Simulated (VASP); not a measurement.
A run of VASP 6.6.1 is set up as follows.

File INCAR:

```
PREC = Accurate
ENCUT = 600
EDIFF = 1E-7
ISMEAR = 0
SIGMA = 0.1
LREAL = F
LASPH = T
NELM = 120
ALGO = Normal
ISIF = 3
LWAVE = F
LCHARG = F
GGA = PE
IBRION = 2
NSW = 100
EDIFFG = -0.01
GGA_COMPAT = F
NELMIN = 4
```

KPOINTS

```
Automatic mesh
0
Gamma
  18 18 18
```

The input POSCAR:

```
BeC3
1.0
   -1.8573598902      1.8573598902      1.8573598902
    1.8573598902     -1.8573598902      1.8573598902
    1.8573598902      1.8573598902     -1.8573598902
Be C
1 3
Direct
    0.0000000000      0.0000000000      0.0000000000
    0.5000000000      0.0000000000      0.5000000000
    0.0000000000      0.5000000000      0.5000000000
    0.5000000000      0.5000000000      0.0000000000
```

Potentials or basis: VASP PAW PBE potentials, release 64 (Be, C).

Command:

```console
$ cat potpaw_PBE.64/Be/POTCAR potpaw_PBE.64/C/POTCAR > POTCAR
$ mpirun -np 1 vasp_std > vasp.out
```

**Question.** Estimate the relaxed cell.

**Answer.** a = 3.206 Å, b = 3.206 Å, c = 3.206 Å, α = 109.47°, β = 109.47°, γ = 109.47°.

**Question.** Predict the space group after relaxing (to 0.1 Å).

**Answer.** Im-3m (No. 229).

**Question.** Predict the relaxed volume.

**Answer.** 6.34 Å³/atom.

Step by step:
| step | energy change (eV) | largest force (eV/Å) | pressure (GPa) | volume (Å³) |
| --- | --- | --- | --- | --- |
| 1 | 0.0000 | 0.0000 | -2.10 | 25.63 |
| 2 | -0.0018 | 0.0000 | 0.31 | 25.32 |
| 3 | -0.0018 | 0.0000 | 0.00 | 25.36 |

Time and hardware: the PBE cell relaxation behind this (4 atoms in its input) took 2.3 min of wall time on one MPI rank of Intel Xeon (Emerald Rapids). The host was shared, so the time is rough.
